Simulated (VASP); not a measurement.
Crystal: Re3Pb.

```
CELL_PARAMETERS angstrom
4.01331 0.00000 0.00000
0.00000 4.01331 0.00000
0.00000 0.00000 4.01331
ATOMIC_POSITIONS crystal
Pb 0.00000 0.00000 0.00000
Re 0.00000 0.50000 0.50000
Re 0.50000 0.00000 0.50000
Re 0.50000 0.50000 0.00000
```

```yaml
Program: VASP 6.6.1
Task: relaxation of cell and atoms
Functional: PBE
Potentials_or_basis: VASP PAW PBE potentials, release 64 (Pb_d, Re)
Cutoff: 600 eV
k_mesh: 5 × 5 × 5
Occupations: fermi-dirac, width 0.1 eV
Spin: no spin polarisation
```

At the start: pressure 12.1 GPa; volume 16.16 Å³/atom.

Question: Where does the relaxation end?

Answer: Over 4 steps the energy falls by 26.5 meV/atom and the volume is 16.89 Å³/atom (+4.5 %); space group Pm-3m (No. 221, to 0.1 Å) before and after.

Step by step:
| step | energy change (eV) | largest force (eV/Å) | pressure (GPa) | volume (Å³) |
| --- | --- | --- | --- | --- |
| 1 | 0.0000 | 0.0000 | 12.14 | 64.64 |
| 2 | 0.6433 | 0.0000 | -22.88 | 76.78 |
| 3 | -0.1056 | 0.0000 | -0.56 | 67.72 |
| 4 | -0.1059 | 0.0000 | -0.04 | 67.58 |

Final structure:
```
Pb Re
1.0
     4.07318    0.00000    0.00000
     0.00000    4.07318    0.00000
     0.00000    0.00000    4.07318
Pb Re
1 3
Direct
  0.00000 0.00000 0.00000
  0.00000 0.50000 0.50000
  0.50000 0.00000 0.50000
  0.50000 0.50000 0.00000
```

The PBE cell relaxation behind this (4 atoms in its input) took 2.7 min (wall time) on one MPI rank of Intel Xeon 8481C. The command was `mpirun -np 1 vasp_std > vasp.out`. The host was shared with other jobs.
